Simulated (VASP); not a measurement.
SiO2:

```
Si O
1.0
     7.08175    0.00000    0.00000
     0.00000    7.08175    0.00000
     0.00000    0.00000    7.08175
Si O
8 16
Direct
  0.97798 0.52202 0.47798
  0.52202 0.47798 0.97798
  0.47798 0.97798 0.52202
  0.02202 0.02202 0.02202
  0.71676 0.78324 0.21676
  0.78324 0.21676 0.71676
  0.21676 0.71676 0.78324
  0.28324 0.28324 0.28324
  0.86084 0.33646 0.53936
  0.36084 0.16354 0.46064
  0.13916 0.83646 0.96064
  0.16354 0.46064 0.36084
  0.96064 0.13916 0.83646
  0.46064 0.36084 0.16354
  0.33646 0.53936 0.86084
  0.53936 0.86084 0.33646
  0.15244 0.15244 0.15244
  0.34756 0.84756 0.65244
  0.65244 0.34756 0.84756
  0.84756 0.65244 0.34756
  0.63916 0.66354 0.03936
  0.03936 0.63916 0.66354
  0.66354 0.03936 0.63916
  0.83646 0.96064 0.13916
```

```yaml
Program: VASP 6.6.1
Task: relaxation of the atoms
Functional: PBE
Potentials_or_basis: VASP PAW PBE potentials, release 64 (Si, O)
Cutoff: 520 eV
k_mesh: 3 × 3 × 3
Occupations: fermi-dirac, width 0.02 eV
Spin: no spin polarisation
```

At the start: pressure 4.6 GPa; volume 14.80 Å³/atom.

Where does the relaxation end?

Over 13 steps the energy falls by 3.6 meV/atom at a fixed cell; space group P2_13 (No. 198, to 0.1 Å) before and after.

The path:
| step | energy change (eV) | largest force (eV/Å) | pressure (GPa) |
| --- | --- | --- | --- |
| 1 | 0.0000 | 0.2856 | 4.58 |
| 2 | -0.0374 | 0.1672 | 3.76 |
| 3 | -0.0554 | 0.2920 | 2.73 |
| 4 | -0.0545 | 0.6468 | 2.01 |
| 5 | -0.0641 | 0.2276 | 2.37 |
| 6 | -0.0731 | 0.2187 | 1.98 |
| 7 | -0.0741 | 0.3151 | 1.82 |
| 8 | -0.0792 | 0.2324 | 1.67 |
| 9 | -0.0860 | 0.0419 | 1.20 |
| 10 | -0.0860 | 0.0490 | 1.19 |
| 11 | -0.0863 | 0.0271 | 1.16 |
| 12 | -0.0864 | 0.0269 | 1.13 |
| 13 | -0.0866 | 0.0194 | 1.13 |

Final structure:
```xyz
24
Lattice="7.0818 0.0000 0.0000 0.0000 7.0818 0.0000 0.0000 0.0000 7.0818" Properties=species:S:1:pos:R:3 pbc="T T T"
Si    6.9172    3.7055    3.3763
Si    3.7055    3.3763    6.9172
Si    3.3763    6.9172    3.7055
Si    0.1646    0.1646    0.1646
Si    5.0558    5.5668    1.5149
Si    5.5668    1.5149    5.0558
Si    1.5149    5.0558    5.5668
Si    2.0260    2.0260    2.0260
O     6.0927    2.3588    3.7699
O     2.5518    1.1821    3.3118
O     0.9891    5.8997    6.8527
O     1.1821    3.3118    2.5518
O     6.8527    0.9891    5.8997
O     3.3118    2.5518    1.1821
O     2.3588    3.7699    6.0927
O     3.7699    6.0927    2.3588
O     1.0938    1.0938    1.0938
O     2.4471    5.9880    4.6347
O     4.6347    2.4471    5.9880
O     5.9880    4.6347    2.4471
O     4.5299    4.7230    0.2291
O     0.2291    4.5299    4.7230
O     4.7230    0.2291    4.5299
O     5.8997    6.8527    0.9891
```

Run time: the PBE relaxation behind this (24 atoms in its input) took 35 min of wall time on one MPI rank of virtual AMD Turin. Command: `mpirun -np 1 vasp_std > vasp.out`. The host was shared with other jobs.
